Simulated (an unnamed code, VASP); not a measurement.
Li in VASP and in the unnamed code

The input INCAR:

```
SYSTEM = Li
PREC = Accurate ; ENCUT = 750
EDIFF = 1E-6 ; ISMEAR = -1
SIGMA = 0.05 ; LREAL = .FALSE.
LASPH = .TRUE. ; NELM = 120
ALGO = Normal ; ISIF = 2
LWAVE = .FALSE. ; LCHARG = .TRUE.
GGA = PE ; LELF = .TRUE.
LVHAR = .TRUE. ; NBANDS = 8
GGA_COMPAT = .FALSE.
```

KPOINTS

```
Automatic mesh
0
G
  9 9 9
  0 0 0
```

POSCAR

```
Li
1.0
   -1.7371035000      1.7371035000      1.7546500000
    1.7371035000     -1.7371035000      1.7546500000
    1.7371035000      1.7371035000     -1.7546500000
Li
1
Direct
    0.0000000000      0.0000000000      0.0000000000
```

The input input.yaml:

```yaml
crystal:
  lattice:
    - [-1.7371035, 1.7371035, 1.75465]
    - [1.7371035, -1.7371035, 1.75465]
    - [1.7371035, 1.7371035, -1.75465]
  atoms:
    - { symbol: Li, position: [0.0, 0.0, 0.0] }
hamiltonian:
  xc: pbe
  pseudopotentials: { kind: paw }
kpoints:
  mp_grid: { grid: [9, 9, 9] }
  band_path:
    path:
      - [[0.0, 0.0, 0.0], [0.0, 0.0, 0.5], [-0.49005, 0.49005, 0.5], [-0.495025, 0.495025, 0.495025], [0.0, 0.0, 0.0], [0.5, 0.5, -0.5], [0.495025, 0.504975, -0.495025], [0.0, 0.5, 0.0], [0.25, 0.25, 0.25], [0.5, 0.5, -0.49005], [0.5, 0.5, -0.5]]
      - [[0.0, 0.0, 0.5], [0.25, 0.25, 0.25]]
    npoints: 14
scf:
  occupations: { method: fermi_dirac, width: 0.05 }
  n_extra_bands: 6
output:
  forces: true
  stress: true
  eigenvalues: true
  fatbands: false
```

Alike in both runs: functional PBE; k mesh 9 × 9 × 9; occupations fermi-dirac, width 0.05 eV; no spin polarisation.

```csv
,VASP,unnamed code
version,VASP 6.6.1,unnamed code
potentials or method,"VASP PAW PBE potentials, release 64 (Li_sv)",unnamed-code PAW
plane-wave cutoff (eV),750,420
valence electrons in the cell,3,3
task,single point,band structure
```

|  | VASP | unnamed code | unnamed code less VASP |
| --- | --- | --- | --- |
| gap on the k mesh at the Fermi level (eV) | none | none | - |
| pressure (GPa) | -0.7 | -0.6 | +0.11 |
| traceless stress, the component that is largest in VASP (GPa) | 0.09 | 0.09 | 0.000 |

A gap of «none» marks a metal or a gap that the smearing closes.

Time and hardware:

- unnamed code: 0.98 s of wall time on 2 threads of an Arm Neoverse V1, started by `dft run input.yaml --threads 2 --pin off --max-ram 5632MiB --backend cpu --events-out ev --progress --plain --runs-dir out`.

Each time is that of a single run on a host shared with other jobs, which can slow it. A time includes anything else that the run computed. The unnamed code was a development build.
